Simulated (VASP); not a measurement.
# KCdCO3F (P-6m2) in VASP: single point with PBE

Aim: the single point of KCdCO3F with PBE.

All numbers are computed with VASP 6.6.1; they aren't measurements. Logs are shortened: lines on timing, memory, paths and dates and some standing lists are left out, and cuts for length are marked.

## (1) The cell of the first run

Symmetry: P-6m2, No. 187, hexagonal system. The conventional cell has a = 5.134 Å, b = 5.134 Å, c = 4.487 Å, α = 90.00°, β = 90.00°, γ = 120.00°. Within 3.8 Å of K (site symmetry -6m2) lie 6 O at 2.80 Å and 3 F at 2.96 Å and 6 Cd at 3.72 Å and 6 C at 3.72 Å. Within 3.0 Å of Cd (site symmetry -6m2) lie 2 F at 2.24 Å and 6 O at 2.57 Å and 3 C at 2.96 Å. Within 1.7 Å of C (site symmetry -6m2) lie 3 O at 1.29 Å. Within 1.7 Å of O (site symmetry mm2) lie 1 C at 1.29 Å. Within 3.0 Å of F (site symmetry -6m2) lie 2 Cd at 2.24 Å and 3 K at 2.96 Å.

## (2) Single point, PBE

The input, INCAR:

```
PREC = Accurate
ENCUT = 700
EDIFF = 1E-6
ISMEAR = 0
SIGMA = 0.02
LREAL = False
LASPH = True
NELM = 120
ALGO = Normal
ISIF = 2
LWAVE = False
LCHARG = False
GGA = PE
NBANDS = 38
GGA_COMPAT = False
```

The input, KPOINTS:

```
regular mesh
0
Gamma
  6 6 6
```

The input, POSCAR:

```
KCdCO3F
1.0
    5.1337856221      0.0000000000      0.0000000000
   -2.5668928111      4.4459887663      0.0000000000
    0.0000000000      0.0000000000      4.4871737454
K Cd C O F
1 1 1 3 1
Direct
    0.0000000000      0.0000000000      0.0000000000
    0.6666666667      0.3333333333      0.5000000000
    0.3333333333      0.6666666667      0.5000000000
    0.1879041669      0.3758083338      0.5000000000
    0.1879041669      0.8120958331      0.5000000000
    0.6241916662      0.8120958331      0.5000000000
    0.6666666667      0.3333333333      0.0000000000
```

Potentials or basis: VASP PAW PBE potentials, release 64 (K_sv, Cd_sv_GW, C, O, F).

Started as:

```bash
cat potpaw_PBE.64/K_sv/POTCAR potpaw_PBE.64/Cd_sv_GW/POTCAR potpaw_PBE.64/C/POTCAR potpaw_PBE.64/O/POTCAR potpaw_PBE.64/F/POTCAR > POTCAR
mpirun -np 1 vasp_std > vasp.out
```

OUTCAR:

```text
PREC = Accurate
   ENCUT = 700
   EDIFF = 1E-6
   ISMEAR = 0
   LREAL = False
   LASPH = True
   NELM = 120
   ISIF = 2
   GGA = PE

 ion  position               nearest neighbor table
   1  0.000  0.000  0.000-   6 2.80   6 2.80   4 2.80   4 2.80   5 2.80   5 2.80
   2  0.667  0.333  0.500-   7 2.24   7 2.24
   3  0.333  0.667  0.500-   5 1.29   6 1.29   4 1.29
   4  0.188  0.376  0.500-   3 1.29   1 2.80   1 2.80
   5  0.188  0.812  0.500-   3 1.29   1 2.80   1 2.80
   6  0.624  0.812  0.500-   3 1.29   1 2.80   1 2.80
   7  0.667  0.333  0.000-   2 2.24   2 2.24

  LATTYP: Found a hexagonal cell.
 ALAT       =     5.1337856221
 C/A-ratio  =     0.8740477448

  Lattice vectors:

 A1 = (   5.1337856221,   0.0000000000,   0.0000000000)
 A2 = (  -2.5668928111,   4.4459887663,   0.0000000000)
 A3 = (   0.0000000000,   0.0000000000,   4.4871737454)

Analysis of symmetry for initial positions (statically):
=====================================================================
 Subroutine PRICEL returns:
 Original cell was already a primitive cell.

 Routine SETGRP: Setting up the symmetry group for a
 hexagonal supercell.

 Subroutine GETGRP returns: Found 12 space group operations
 (whereof 12 operations were pure point group operations)
 out of a pool of 24 trial point group operations.

The static configuration has the point symmetry D_3h.

Analysis of symmetry for dynamics (positions and initial velocities):
=====================================================================
 Subroutine PRICEL returns:
 Original cell was already a primitive cell.

 Routine SETGRP: Setting up the symmetry group for a
 hexagonal supercell.

 Subroutine GETGRP returns: Found 12 space group operations
 (whereof 12 operations were pure point group operations)
 out of a pool of 24 trial point group operations.

The dynamic configuration has the point symmetry D_3h.

 Subroutine INISYM returns: Found 12 space group operations
 (whereof 12 operations are pure point group operations),
 and found     1 'primitive' translations

----------------------------------------------------------------------------------------

[... 102 lines left out ...]
   EDIFF  = 0.1E-05   stopping-criterion for ELM
   LREAL  =      F    real-space projection
   EDIFFG = 0.1E-04   stopping-criterion for IOM
   NSW    =      0    number of steps for IOM
   IBRION =     -1    ionic relax: 0-MD 1-quasi-New 2-CG
   NFREE  =      0    steps in history (QN), initial steepest desc. (CG)
   ISIF   =      2    stress and relaxation
   ISYM   =      2    0-nonsym 1-usesym 2-fastsym
   POTIM  = 0.5000    time-step for ionic-motion
   TEBEG  =    0.0;   TEEND  =   0.0 temperature during run
   PSTRESS=    0.0 pullay stress
   NELECT =      58.0000    total number of electrons
   NUPDOWN=      -1.0000    fix difference up-down
   EMIN   =  10.00;   EMAX   =-10.00  energy-range for DOS
   EFERMI =   0.00;   METHOD = LEGACY
   ISMEAR =     0;   SIGMA  =   0.02  broadening in eV -4-tet -1-fermi 0-gaus
   EFERMI_NEDOS =   21; number of points for ismear=-14 and -15
   IALGO  =     38    algorithm
   IMIX   =      4    mixing-type and parameters
     AMIX     =   0.40;   BMIX     =  1.00
     AMIX_MAG =   1.60;   BMIX_MAG =  1.00
  volume/ion in A,a.u.               =      14.63        98.74
  Fermi-wavevector in a.u.,A,eV,Ry     =   1.354434  2.559509 24.959770  1.834491
  Thomas-Fermi vector in A             =   2.481606
   LORBIT       =      0    0 simple, 1 ext, 2 COOP (PROOUT), +10 PAW based schemes
   GGA     = PE    functional components
   LHFCALC =     F    Hartree Fock is set to
   AEXX    =    0.0000 exact exchange contribution
   IVDW    =     0    specifies the selected vdW correction
   LEPSILON=     F    determine dielectric tensor
   LRPA    =     F    only Hartree local field effects (RPA)
 non-spin polarized calculation
 Gauss-broadening in eV      SIGMA  =   0.02
  energy-cutoff  :      700.00
  volume of cell :      102.42
 maximum number of plane-waves:      4339
 NGX is ok and might be reduce to    48

 number of electron      57.9999997 magnetization

 Free energy of the ion-electron system (eV)
  ---------------------------------------------------
  ext. energy  EPLUGINS =         0.00000000
  ---------------------------------------------------
  free energy    TOTEN  =       -39.95145709 eV

  energy without entropy =      -39.95145709  energy(sigma->0) =      -39.95145709

 E-fermi :   0.7861     XC(G=0):  -9.2727

 val. band max:        0.6501683625   @ k =   0.0000   0.0000   0.5000
 cond. band min:       2.4242872837   @ k =   0.0000   0.0000   0.0000
 fundamental gap:      1.7741189212
 Fermi energy:         0.7860703632

 k-point     1 :       0.0000    0.0000    0.0000
  band No.  band energies     occupation
      1     -99.9686      2.00000
      2     -61.0574      2.00000
      3     -61.0574      2.00000
      4     -61.0465      2.00000
      5     -27.0908      2.00000
      6     -21.1644      2.00000
[... 973 lines left out ...]
     37      10.9147      0.00000
     38      11.2843      0.00000

 [... further k-points ...]

------------------------ aborting loop because EDIFF is reached ----------------------------------------

  FORCE on cell =-STRESS in cart. coord.  units (eV):
  Direction    XX          YY          ZZ          XY          YZ          ZX
  --------------------------------------------------------------------------------------
  -------------------------------------------------------------------------------------
  Total        0.3055108      0.3055108     -0.1205216     -0.0000000      0.0000000      0.0000000
  in kB        4.7792321      4.7792321     -1.8853692     -0.0000000      0.0000000      0.0000000
  external PRESSURE =       2.5576984 kB  Pullay stress =       0.0000000 kB

 VOLUME and BASIS-vectors are now :
 -----------------------------------------------------------------------------
  energy-cutoff  :      700.00
  volume of cell :      102.42
      direct lattice vectors                 reciprocal lattice vectors
     5.133785622  0.000000000  0.000000000     0.194788032  0.112460923  0.000000000
    -2.566892811  4.445988766  0.000000000     0.000000000  0.224921846  0.000000000
     0.000000000  0.000000000  4.487173745     0.000000000  0.000000000  0.222857428

 POSITION                                       TOTAL-FORCE (eV/Angst)
 -----------------------------------------------------------------------------------
      0.00000      0.00000      0.00000        -0.000000      0.000000     -0.000000
      2.56689      1.48200      2.24359        -0.000000      0.000000     -0.000000
     -0.00000      2.96399      2.24359        -0.000000      0.000000     -0.000000
     -0.00000      1.67084      2.24359         0.000000     -0.252915     -0.000000
     -1.11990      3.61057      2.24359        -0.219031      0.126457      0.000000
      1.11990      3.61057      2.24359         0.219031      0.126457      0.000000
      2.56689      1.48200      0.00000        -0.000000      0.000000     -0.000000
 -----------------------------------------------------------------------------------
    total drift:                               -0.000001      0.000000      0.000000

  FREE ENERGIE OF THE ION-ELECTRON SYSTEM (eV)
  ---------------------------------------------------
  free  energy   TOTEN  =       -39.9514570893 eV

  energy  without entropy=      -39.9514570893  energy(sigma->0) =      -39.95145709
```

OSZICAR:

```text
N       E                     dE             d eps       ncg     rms          rms(c)
DAV:   1     0.101789295634E+04    0.10179E+04   -0.37638E+04  2320   0.208E+03
DAV:   2     0.955863799711E+02   -0.92231E+03   -0.85075E+03  2128   0.646E+02
DAV:   3    -0.368583821212E+02   -0.13244E+03   -0.12868E+03  3088   0.256E+02
DAV:   4    -0.446094476506E+02   -0.77511E+01   -0.77160E+01  2946   0.681E+01
DAV:   5    -0.449716073045E+02   -0.36216E+00   -0.36164E+00  3440   0.138E+01    0.158E+01
DAV:   6    -0.400389134293E+02    0.49327E+01   -0.16006E+01  3020   0.588E+01    0.107E+01
DAV:   7    -0.399996484127E+02    0.39265E-01   -0.19158E+00  3000   0.105E+01    0.737E+00
DAV:   8    -0.399693045702E+02    0.30344E-01   -0.56541E-01  2816   0.638E+00    0.119E+00
DAV:   9    -0.399508112277E+02    0.18493E-01   -0.14680E-01  3306   0.417E+00    0.534E-01
DAV:  10    -0.399511110140E+02   -0.29979E-03   -0.16016E-02  2892   0.139E+00    0.182E-01
DAV:  11    -0.399513413873E+02   -0.23037E-03   -0.17286E-03  3104   0.340E-01    0.792E-02
DAV:  12    -0.399514250313E+02   -0.83644E-04   -0.27222E-04  2794   0.198E-01    0.276E-02
DAV:  13    -0.399514533768E+02   -0.28346E-04   -0.33646E-05  3222   0.892E-02    0.812E-03
DAV:  14    -0.399514571384E+02   -0.37615E-05   -0.10558E-05  3112   0.340E-02    0.103E-02
DAV:  15    -0.399514570893E+02    0.49084E-07   -0.76260E-07  1876   0.174E-02
   1 F= -.39951457E+02 E0= -.39951457E+02  d E =-.104405E-23
```

stdout:

```text
POSCAR found type information on POSCAR K CdC O F
 POSCAR found :  5 types and       7 ions
 scaLAPACK will be used
 LDA part: xc-table for (Slater+PW92), standard interpolation
 POSCAR, INCAR and KPOINTS ok, starting setup
 FFT: planning ... GRIDC
 FFT: planning ... GRID_SOFT
 FFT: planning ... GRID
 WAVECAR not read
 entering main loop
```

Wall time 4 min (1 thread of Intel Xeon Platinum 8375C at 2.90GHz (Ice Lake), shared host); peak memory 0.43 GiB.

Results:

| Item | Value |
| --- | --- |
| Free energy | -39.9515 eV |
| Pressure | 0.3 GPa |
| Largest force | 0.253 eV/Å |
| Band gap on the k mesh | 1.77 eV |

Forces in eV/Å, atoms in the order of the input:
```
K    0.000  0.000  0.000
Cd   0.000  0.000  0.000
C    0.000  0.000  0.000
O    0.000 -0.253  0.000
O   -0.219  0.126  0.000
O    0.219  0.126  0.000
F    0.000  0.000  0.000
```
